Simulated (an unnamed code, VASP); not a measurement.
## CoRu2: VASP beside the unnamed code

```
CELL_PARAMETERS angstrom
0.00000 2.60137 2.60137
2.60137 0.00000 2.60137
2.60137 2.60137 0.00000
ATOMIC_POSITIONS crystal
Co 0.00000 0.00000 0.00000
Ru 0.25000 0.25000 0.25000
Ru 0.75000 0.75000 0.75000
```

Alike in both runs: task relaxation of cell and atoms; functional r2SCAN; k mesh 6 × 6 × 6; occupations gaussian, width 0.1 eV; collinear spin.

|  | VASP | unnamed code |
| --- | --- | --- |
| version | VASP 6.6.1 | unnamed code |
| potentials or method | VASP PAW PBE potentials, release 64 (Co, Ru_pv) | scalar-relativistic, plane waves, PAW |
| plane-wave cutoff (eV) | 600 | 500 |
| valence electrons in the cell | 37 | 49 |

VASP gave:

| Quantity | Value |
| --- | --- |
| gap on the k mesh at the Fermi level, each at its own relaxed structure (eV) | none |
| net moment per atom (μB) | 0.00 |
| size of the moment on the site where the two differ most (μB) | 0.00 |
| relaxed volume (Å³/atom) | 14.22 |
| relaxed length of the cell vector where the two differ most in proportion (Å) | 3.922 |

**Question.** What did the unnamed code give for the same quantities?

**Answer.** gap on the k mesh at the Fermi level, each at its own relaxed structure (eV): none; net moment per atom (μB): 0.74; size of the moment on the site where the two differ most (μB): 1.51; relaxed volume (Å³/atom): 14.39; relaxed length of the cell vector where the two differ most in proportion (Å): 3.937.

The net moments are unlike, so the other rows may belong to different states. VASP's potentials were made for PBE, not for r2SCAN. Site moments also hang on the region over which each program counts them. A gap of «none» marks a metal or a gap that the smearing closes. VASP's potentials hold 37 valence electrons a cell and the unnamed code's 49, so a difference there can come from the potentials and not from the codes.

Noted on VASP's run: the volume moved by over 15 %.

How long it took:

- unnamed code: 53 s of wall time on 1 thread of an Arm Neoverse V1, started by `dft run input.yaml --threads 1 --pin off --max-ram 2560MiB --backend cpu --events-out ev --progress --plain --runs-dir out`.

Each time is that of a single run on a shared host, so it is rough. The unnamed code's time covers its whole relaxation, of 5 steps. The unnamed code was a development build.
